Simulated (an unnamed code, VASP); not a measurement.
Two plane-wave programs on NbN

```
CELL_PARAMETERS angstrom
0.00000 2.19450 2.21645
2.19450 0.00000 2.21645
2.19450 2.19450 0.00000
ATOMIC_POSITIONS crystal
Nb 0.50000 0.50000 0.50000
N 0.00000 0.00000 0.00000
```

Change from the starting cell: zz strain of +1 %, PAW files.

Alike in both runs: task electric field gradients; functional LDA; k mesh 13 × 13 × 13; occupations fermi-dirac, width 0.08 eV; no spin polarisation.

|  | VASP | unnamed code |
| --- | --- | --- |
| version | VASP 6.6.1 | unnamed code |
| potentials or method | VASP PAW LDA potentials, release 64 (Nb_sv, N) | PAW with the unnamed code's default frozen-core files, scalar-relativistic |
| plane-wave cutoff (eV) | 520 | 420 |
| valence electrons in the cell | 18 | 18 |

```csv
,VASP,unnamed code,unnamed code less VASP
pressure (GPa),-10.6,-10.6,-0.02
"traceless stress, the component that is largest in VASP (GPa)",-3.79,-3.78,+0.013
size of Vzz on the site where it differs most (V/Å²),18.7,18.0,-0.78
```

LDA's correlation is that of Perdew and Zunger in VASP and of Perdew and Wang (1992) in the unnamed code.

Run times:

|  | VASP | unnamed code |
| --- | --- | --- |
| wall time | not given | 2.9 s |
| run on | 1 core | 1 thread |
| processor | Intel Xeon 6975P-C | Intel Xeon 6975P-C (Granite Rapids) |
| launch command | `mpirun -np 1 vasp_std > vasp.out` | `dft run input.yaml --threads 1 --pin off --max-ram 3072MiB --backend cpu --events-out ev --progress --plain --runs-dir out` |

Each time is that of a single run on a host shared with other jobs, which can slow it. A time includes anything else that the run computed. The unnamed code was a development build. These times show the scale of the cost.
